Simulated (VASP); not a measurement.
**InP: single point with PBEsol**

InP:

```
In P
1.0
     0.01470    2.94659    2.94659
     2.94659    0.01470    2.94659
     2.94659    2.94659    0.01470
In P
1 1
Cartesian
  -0.0026 -0.0026 -0.0026
  4.4335 4.4335 4.4335
```

This cell differs from its parent crystal: equal xy, yz and zx engineering shears of +0.5 %.

```
Program                : VASP 6.6.1
Task                   : single point
Functional             : PBEsol
Potentials or basis    : VASP PAW PBE potentials, release 64 (In_d, P)
Cutoff                 : 500 eV
k mesh                 : 6 × 6 × 6
Occupations            : gaussian, width 0.01 eV
Spin                   : no spin polarisation
Dipole correction      : no
Further INCAR settings : ALGO = Normal; EDIFF = 1e-06; NBANDS = 16
```

- Pressure: 0.0 GPa
- Band gap on the k mesh: 0.55 eV

Forces in eV/Å, atoms in the order of the input:
```
In   0.002  0.002  0.002
P   -0.002 -0.002 -0.002
```

Stress tensor (GPa, compression positive):
```
-0.03 -0.21 -0.21
-0.21 -0.03 -0.21
-0.21 -0.21 -0.03
```

Levels at points of the mesh, in eV from the valence-band top:
```tsv
k point	band 5	band 6	band 7	band 8	band 9	band 10	band 11	band 12	band 13	band 14
(0.00, 0.00, 0.00)	-14.01	-11.50	-0.05	0.00	0.00	0.55	3.94	4.02	4.02	8.29
(0.50, 0.00, 0.00)	-13.99	-9.77	-5.77	-1.02	-0.98	1.34	4.69	4.71	6.91	9.26
(0.50, 0.50, 0.00)	-13.97	-9.13	-5.80	-2.37	-2.32	1.62	2.15	9.01	9.44	9.46
(0.50, 0.50, 0.50)	-13.99	-9.81	-5.79	-0.96	-0.96	1.42	4.75	4.75	6.92	9.24
```

Run time: 9.5 s on 1 thread of Intel(R) Xeon(R) 6975P-C (Granite Rapids), on a shared host, peak memory 0.17 GiB.

Caveat: the cell differs from its parent crystal (equal xy, yz and zx engineering shears of +0.5 %); the PAW data sets were made with another functional, which shifts forces and pressure a little; spin-orbit coupling is left out, which moves the levels of the heavy elements.
